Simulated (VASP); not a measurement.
# Sn3F2 (P-3m1) in VASP: a series of runs

Runs on Sn3F2. Level: PBE. Tasks: single point.

Program: VASP 6.6.1. These are calculated values, not measurements. Logs are shortened: lines on timing, memory, paths and dates and some standing lists are left out, and cuts for length are marked.

### 1 The cell of the first run

The structure is trigonal, space group P-3m1 (No. 164). The conventional cell has a = 3.716 Å, b = 3.716 Å, c = 10.569 Å, α = 90.00°, β = 90.00°, γ = 120.00°. Within 3.2 Å of Sn (site symmetry -3m) lie 6 F at 2.41 Å. Sn (site symmetry 3m) has 9 Sn at 3.18 to 3.72 Å and 3 F at 3.70 Å within 4.2 Å. Within 3.2 Å of F (site symmetry 3m) lie 3 Sn at 2.41 Å and 3 F at 3.08 Å.

### 2 Single point, PBE

File INCAR:

```
  ALGO = Normal
  EDIFF = 1E-6
  ENCUT = 600
  GGA = PE
  GGA_COMPAT = False
  ISIF = 2
  ISMEAR = 0
  LASPH = True
  LCHARG = True
  LELF = True
  LREAL = False
  LVHAR = True
  LWAVE = False
  NBANDS = 36
  NELM = 120
  PREC = Accurate
  SIGMA = 0.2
```

File KPOINTS:

```
k-points
0
Gamma
  5 5 2
```

File POSCAR:

```
Sn3F2
1.0
    3.7161413610      0.0000000000      0.0000000000
   -1.8580706805      3.2182728226      0.0000000000
    0.0000000000      0.0000000000     10.5693553492
Sn F
3 2
Direct
    0.0000000000      0.0000000000      0.0000000000
    0.3333333333      0.6666666667      0.6109198051
    0.6666666667      0.3333333333      0.3890801949
    0.6666666667      0.3333333333      0.8956444355
    0.3333333333      0.6666666667      0.1043555645
```

Potentials or basis: VASP PAW PBE potentials, release 64 (Sn_d, F).

Started as:

```bash
$ cat potpaw_PBE.64/Sn_d/POTCAR potpaw_PBE.64/F/POTCAR > POTCAR
$ mpirun -np 1 vasp_std > vasp.out
```

OUTCAR:

```text
EDIFF = 1E-6
   ENCUT = 600
   GGA = PE
   ISIF = 2
   ISMEAR = 0
   LASPH = True
   LREAL = False
   NELM = 120
   PREC = Accurate

 ion  position               nearest neighbor table
   1  0.000  0.000  0.000-   4 2.41   5 2.41   5 2.41   4 2.41   4 2.41   5 2.41
   2  0.333  0.667  0.611-   3 3.18   3 3.18   3 3.18
   3  0.667  0.333  0.389-   2 3.18   2 3.18   2 3.18
   4  0.667  0.333  0.896-   1 2.41   1 2.41   1 2.41
   5  0.333  0.667  0.104-   1 2.41   1 2.41   1 2.41

  LATTYP: Found a hexagonal cell.
 ALAT       =     3.7161413610
 C/A-ratio  =     2.8441747292

  Lattice vectors:

 A1 = (   3.7161413610,   0.0000000000,   0.0000000000)
 A2 = (  -1.8580706805,   3.2182728226,   0.0000000000)
 A3 = (   0.0000000000,   0.0000000000,  10.5693553492)

Analysis of symmetry for initial positions (statically):
=====================================================================
 Subroutine PRICEL returns:
 Original cell was already a primitive cell.

 Routine SETGRP: Setting up the symmetry group for a
 hexagonal supercell.

 Subroutine GETGRP returns: Found 12 space group operations
 (whereof 12 operations were pure point group operations)
 out of a pool of 24 trial point group operations.

The static configuration has the point symmetry D_3d.

Analysis of symmetry for dynamics (positions and initial velocities):
=====================================================================
 Subroutine PRICEL returns:
 Original cell was already a primitive cell.

 Routine SETGRP: Setting up the symmetry group for a
 hexagonal supercell.

 Subroutine GETGRP returns: Found 12 space group operations
 (whereof 12 operations were pure point group operations)
 out of a pool of 24 trial point group operations.

The dynamic configuration has the point symmetry D_3d.

 Subroutine INISYM returns: Found 12 space group operations
 (whereof 12 operations are pure point group operations),
 and found     1 'primitive' translations

----------------------------------------------------------------------------------------

                                     Primitive cell

  volume of cell :     126.4048

  direct lattice vectors                    reciprocal lattice vectors
[... 75 lines left out ...]
   LASPH  =      T    aspherical Exc in radial PAW
   ENCUT  =  600.0 eV  44.10 Ry    6.64 a.u.   7.42  7.42 21.11*2*pi/ulx,y,z
   NELM   =    120;   NELMIN=  2; NELMDL= -5     # of ELM steps
   EDIFF  = 0.1E-05   stopping-criterion for ELM
   LREAL  =      F    real-space projection
   EDIFFG = 0.1E-04   stopping-criterion for IOM
   NSW    =      0    number of steps for IOM
   IBRION =     -1    ionic relax: 0-MD 1-quasi-New 2-CG
   NFREE  =      0    steps in history (QN), initial steepest desc. (CG)
   ISIF   =      2    stress and relaxation
   ISYM   =      2    0-nonsym 1-usesym 2-fastsym
   POTIM  = 0.5000    time-step for ionic-motion
   TEBEG  =    0.0;   TEEND  =   0.0 temperature during run
   PSTRESS=    0.0 pullay stress
   NELECT =      56.0000    total number of electrons
   NUPDOWN=      -1.0000    fix difference up-down
   EMIN   =  10.00;   EMAX   =-10.00  energy-range for DOS
   EFERMI =   0.00;   METHOD = LEGACY
   ISMEAR =     0;   SIGMA  =   0.20  broadening in eV -4-tet -1-fermi 0-gaus
   EFERMI_NEDOS =   21; number of points for ismear=-14 and -15
   IALGO  =     38    algorithm
   IMIX   =      4    mixing-type and parameters
     AMIX     =   0.40;   BMIX     =  1.00
     AMIX_MAG =   1.60;   BMIX_MAG =  1.00
  volume/ion in A,a.u.               =      25.28       170.60
  Fermi-wavevector in a.u.,A,eV,Ry     =   1.248005  2.358387 21.191297  1.557516
  Thomas-Fermi vector in A             =   2.382111
   LORBIT       =      0    0 simple, 1 ext, 2 COOP (PROOUT), +10 PAW based schemes
   GGA     = PE    functional components
   LHFCALC =     F    Hartree Fock is set to
   AEXX    =    0.0000 exact exchange contribution
   IVDW    =     0    specifies the selected vdW correction
   LEPSILON=     F    determine dielectric tensor
   LRPA    =     F    only Hartree local field effects (RPA)
 non-spin polarized calculation
 Gauss-broadening in eV      SIGMA  =   0.20
  energy-cutoff  :      600.00
  volume of cell :      126.40
 maximum number of plane-waves:      4266
 NGX is ok and might be reduce to    30

 number of electron      56.0000023 magnetization

 Free energy of the ion-electron system (eV)
  ---------------------------------------------------
  ext. energy  EPLUGINS =         0.00000000
  ---------------------------------------------------
  free energy    TOTEN  =       -20.69202581 eV

  energy without entropy =      -20.66443492  energy(sigma->0) =      -20.67823036

 E-fermi :   4.4896     XC(G=0):  -8.9615

 val. band max:        4.2687639679   @ k =   0.2000   0.2000   0.5000
 cond. band min:       4.5580061271   @ k =   0.2000   0.2000   0.5000
 fundamental gap:      0.2892421592
 Fermi energy:         4.4896101659

 k-point     1 :       0.0000    0.0000    0.0000
  band No.  band energies     occupation
      1     -19.6277      2.00000
      2     -19.2835      2.00000
      3     -17.5868      2.00000
      4     -17.5868      2.00000
      5     -17.5724      2.00000
      6     -17.5604      2.00000
[... 379 lines left out ...]
     35       8.6787      0.00000
     36      11.9460      0.00000

------------------------ aborting loop because EDIFF is reached ----------------------------------------

  FORCE on cell =-STRESS in cart. coord.  units (eV):
  Direction    XX          YY          ZZ          XY          YZ          ZX
  --------------------------------------------------------------------------------------
  -------------------------------------------------------------------------------------
  Total        0.0233672      0.0233672      0.5323351      0.0000000      0.0000000      0.0000000
  in kB        0.2961781      0.2961781      6.7473319      0.0000000      0.0000000      0.0000000
  external PRESSURE =       2.4465627 kB  Pullay stress =       0.0000000 kB

 VOLUME and BASIS-vectors are now :
 -----------------------------------------------------------------------------
  energy-cutoff  :      600.00
  volume of cell :      126.40
      direct lattice vectors                 reciprocal lattice vectors
     3.716141361  0.000000000  0.000000000     0.269096329  0.155362838  0.000000000
    -1.858070681  3.218272823  0.000000000     0.000000000  0.310725677  0.000000000
     0.000000000  0.000000000 10.569355349     0.000000000  0.000000000  0.094613150

 POSITION                                       TOTAL-FORCE (eV/Angst)
 -----------------------------------------------------------------------------------
      0.00000      0.00000      0.00000         0.000000      0.000000      0.000000
     -0.00000      2.14552      6.45703         0.000000      0.000000     -0.017710
      1.85807      1.07276      4.11233        -0.000000     -0.000000      0.017710
      1.85807      1.07276      9.46638         0.000000      0.000000     -0.007031
     -0.00000      2.14552      1.10297         0.000000     -0.000000      0.007031
 -----------------------------------------------------------------------------------
    total drift:                                0.000000      0.000000      0.000000

  FREE ENERGIE OF THE ION-ELECTRON SYSTEM (eV)
  ---------------------------------------------------
  free  energy   TOTEN  =       -20.6920258077 eV

  energy  without entropy=      -20.6644349179  energy(sigma->0) =      -20.67823036
```

stdout:

```text
POSCAR found type information on POSCAR SnF
 POSCAR found :  2 types and       5 ions
 scaLAPACK will be used
 LDA part: xc-table for (Slater+PW92), standard interpolation
 POSCAR, INCAR and KPOINTS ok, starting setup
 FFT: planning ... GRIDC
 FFT: planning ... GRID_SOFT
 FFT: planning ... GRID
 WAVECAR not read
 entering main loop
```

Run time: 93 s. Hardware: 1 thread of Intel Xeon 8481C, shared host; peak memory 0.27 GiB.

Results:

```yaml
Free_energy: -20.6920 eV
Pressure: 0.2 GPa
Largest_force: 0.018 eV/Å
Band_gap_on_the_k_mesh: zero (bands 28 and 29 overlap by 1.87 eV)
```

Forces in eV/Å, atoms in the order of the input:
```
Sn   0.000  0.000  0.000
Sn   0.000  0.000 -0.018
Sn   0.000  0.000  0.018
F    0.000  0.000 -0.007
F    0.000  0.000  0.007
```

Levels at points of the mesh, in eV from the Fermi level:
```csv
k point,band 26,band 27,band 28,band 29,band 30,band 31
"(0.00, 0.00, 0.00)",-3.85,-0.77,0.59,4.25,4.25,4.83
"(0.00, 0.00, 0.50)",-3.52,-1.29,1.34,3.99,4.24,4.24
```

Caveat: the k points lie up to 0.39 Å⁻¹ apart, too coarse for converged energies and pressures of a metal; spin-orbit coupling is left out, which moves the levels of the heavy elements.

### 3 Single point, PBE

This run uses another cell than the first one, of 20.99 Å³/atom.

File INCAR:

```
SYSTEM = Sn3F2
PREC = Accurate ; ENCUT = 600
EDIFF = 1E-6 ; ISMEAR = 0
SIGMA = 0.2 ; LREAL = .False.
LASPH = .True. ; NELM = 120
ALGO = Normal ; ISIF = 2
LWAVE = .False. ; LCHARG = .False.
GGA = PE ; NBANDS = 36
GGA_COMPAT = .False.
```

File KPOINTS:

```
regular mesh
0
Gamma
  4 4 3
  0 0 0
```

File POSCAR:

```
Sn3F2
1.0
    4.9242745356      0.0000000000      0.0000000000
   -2.4621372678      4.2645468431      0.0000000000
    0.0000000000      0.0000000000      4.9972500208
Sn F
3 2
Direct
    0.0000000000      0.0000000000      0.0000000000
    0.3333333333      0.6666666667      0.5633676370
    0.6666666667      0.3333333333      0.4366323630
    0.3333333333      0.6666666667      0.0633317108
    0.6666666667      0.3333333333      0.9366682892
```

Potentials or basis: VASP PAW PBE potentials, release 64 (Sn_d, F).

Started as:

```bash
$ cat potpaw_PBE.64/Sn_d/POTCAR potpaw_PBE.64/F/POTCAR > POTCAR
$ mpirun -np 1 vasp_std > vasp.out
```

Wall time 40 s (1 thread of Intel Xeon (Emerald Rapids), shared host); peak memory 0.25 GiB.

It converged, with:

```yaml
Free_energy: -20.2687 eV
Pressure: -0.2 GPa
Largest_force: 0.034 eV/Å
Band_gap_on_the_k_mesh: 0.04 eV (least direct gap 0.55 eV)
```

Forces on the atoms (eV/Å):
```
Sn   0.000  0.000  0.000
Sn   0.000  0.000 -0.034
Sn   0.000  0.000  0.034
F    0.000  0.000  0.020
F    0.000  0.000 -0.020
```

Stress tensor (GPa, compression positive):
```
-0.04  0.00  0.00
 0.00 -0.04  0.00
 0.00  0.00 -0.44
```

Levels at points of the mesh, in eV from the valence-band top:
| k point | band 24 | band 25 | band 26 | band 27 | band 28 | band 29 | band 30 | band 31 | band 32 | band 33 |
| --- | --- | --- | --- | --- | --- | --- | --- | --- | --- | --- |
| (0.00, 0.00, 0.00) | -4.76 | -4.76 | -2.79 | -0.58 | -0.58 | 0.41 | 0.64 | 0.64 | 4.75 | 4.95 |
| (0.50, 0.00, 0.00) | -4.48 | -4.28 | -3.80 | -1.66 | 0.00 | 0.55 | 1.73 | 2.97 | 3.05 | 4.30 |

Caveat: spin-orbit coupling is left out, which moves the levels of the heavy elements. A k mesh can miss the band edges.

The gap in the log of VASP goes by the Fermi energy; the results here count the filled bands.